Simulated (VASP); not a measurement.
Write the native input for VASP 6.6.1 that does the following.

* Task: single point
* Functional: r2SCAN
* Potentials or basis: VASP PAW PBE potentials, release 64 (Cr_pv, Eu)
* Cutoff: 800 eV
* k mesh: 5 × 5 × 5, shifted
* Occupations: methfessel-paxton, width 0.2469 eV
* Spin: no spin polarisation
* Dipole correction: no
* Further INCAR settings: ALGO = Normal; EDIFF = 1e-06; NBANDS = 22

EuCr:

```
Cr Eu
1.0
     3.68164    0.00000    0.00000
     0.00000    3.68164    0.00000
     0.00000    0.00000    3.68164
Cr Eu
1 1
Direct
  0.50000 0.50000 0.50000
  0.00000 0.00000 0.00000
```

These files were run (other wordings do the same):

POSCAR

```
EuCr
1.0
    3.6816445100      0.0000000000      0.0000000000
    0.0000000000      3.6816445100      0.0000000000
    0.0000000000      0.0000000000      3.6816445100
Cr Eu
1 1
Direct
    0.5000000000      0.5000000000      0.5000000000
    0.0000000000      0.0000000000      0.0000000000
```

INCAR.step1

```
ALGO     = Normal         # electronic algorithm
EDIFF    = 1E-5           # SCF threshold, eV
ENCUT    = 800            # plane-wave cutoff, eV
GGA      = PE             # functional
GGA_COMPAT= False        
ISMEAR   = 1              # smearing method
LASPH    = True           # aspherical terms in the spheres
LCHARG   = False          # write CHGCAR
LMAXMIX  = 6              # l up to which the mixer works
LREAL    = False          # projectors in reciprocal space
LWAVE    = True           # write WAVECAR
NBANDS   = 22             # bands
NELM     = 200            # most SCF steps
PREC     = Accurate       # precision mode
SIGMA    = 0.2469         # smearing width, eV
```

INCAR.step2

```
ALGO     = Normal         # electronic algorithm
EDIFF    = 1E-6           # SCF threshold, eV
ENCUT    = 800            # plane-wave cutoff, eV
GGA_COMPAT= False        
ISIF     = 2              # what is computed and relaxed
ISMEAR   = 1              # smearing method
ISTART   = 1            
LASPH    = True           # aspherical terms in the spheres
LCHARG   = True           # write CHGCAR
LELF     = True           # ELF
LMAXMIX  = 6              # l up to which the mixer works
LMIXTAU  = True         
LREAL    = False          # projectors in reciprocal space
LVHAR    = True         
LWAVE    = False          # write WAVECAR
METAGGA  = R2SCAN         # meta-GGA
NBANDS   = 22             # bands
NELM     = 200            # most SCF steps
PREC     = Accurate       # precision mode
SIGMA    = 0.2469         # smearing width, eV
```

KPOINTS

```
Automatic mesh
0
Gamma
  5 5 5
  0.5 0.5 0.5
```

Potentials or basis: VASP PAW PBE potentials, release 64 (Cr_pv, Eu).

Launch:

```console
$ cat potpaw_PBE.64/Cr_pv/POTCAR potpaw_PBE.64/Eu/POTCAR > POTCAR
$ cp INCAR.step1 INCAR
$ mpirun -np 1 vasp_std > vasp.out
$ cp INCAR.step2 INCAR
$ mpirun -np 1 vasp_std > vasp.out
```

Results of the run:

The pressure is -13.7 GPa and the band gap on the k mesh is zero (an odd number of electrons rules out a gap without spin polarisation).

Caveat: the cell stands under tension; the PAW data sets were made with another functional, which shifts forces and pressure a little; spin-orbit coupling is left out, which moves the levels of the heavy elements; the run has no spin polarisation; semilocal functionals describe open f shells poorly, which spoils levels, moments and volumes.

It took 2.2 min on 1 thread of Intel(R) Xeon(R) Platinum 8488C (Sapphire Rapids), with other jobs on the host, peak memory 0.24 GiB.
